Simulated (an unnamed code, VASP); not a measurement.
Hf7Cl in VASP and in the unnamed code

```
Hf Cl
1.0
     3.20000    0.00000    0.00000
    -1.60000    2.77128    0.00000
     0.00000    0.00000   18.60000
Hf Cl
7 1
Direct
  0.33333 0.66667 0.90000
  0.33333 0.66667 0.10000
  0.33333 0.66667 0.63300
  0.00000 0.00000 0.50000
  0.00000 0.00000 0.23400
  0.33333 0.66667 0.36700
  0.00000 0.00000 0.76600
  0.00000 0.00000 0.00000
```

Alike in both runs: task relaxation of cell and atoms; functional PBE; k mesh 6 × 6 × 1; occupations gaussian, width 0.2 eV; no spin polarisation.

```csv
,VASP,unnamed code
version,VASP 6.6.1,unnamed code
potentials or method,"VASP PAW PBE potentials, release 64 (Hf_pv, Cl)","scalar-relativistic, plane waves, PAW"
plane-wave cutoff (eV),600,420
valence electrons in the cell,77,189
```

The unnamed code gave:

```
gap on the k mesh at the Fermi level, each at its own relaxed structure (eV)  : none
relaxed volume (Å³/atom)                                                      : 21.52
relaxed length of the cell vector where the two differ most in proportion (Å) : 19.392
```

Estimate VASP's values.

gap on the k mesh at the Fermi level, each at its own relaxed structure (eV): none; relaxed volume (Å³/atom): 21.44; relaxed length of the cell vector where the two differ most in proportion (Å): 19.318.

A gap of «none» marks a metal or a gap that the smearing closes. VASP's potentials hold 77 valence electrons a cell and the unnamed code's 189, so a difference there can come from the potentials and not from the codes.

The k mesh is coarse, so the values compare programs but aren't converged. Spin-orbit coupling is off throughout.

Time and hardware:

- unnamed code: 23 s of wall time on 1 thread of an AMD EPYC 9R45 (Zen 5), started by `dft run input.yaml --threads 1 --pin off --max-ram 2560MiB --backend cpu --events-out ev --progress --plain --runs-dir out`.

Each time is that of a single run on a host shared with other jobs, which can slow it. The unnamed code's time covers its whole relaxation, of 5 steps. The unnamed code was a development build.
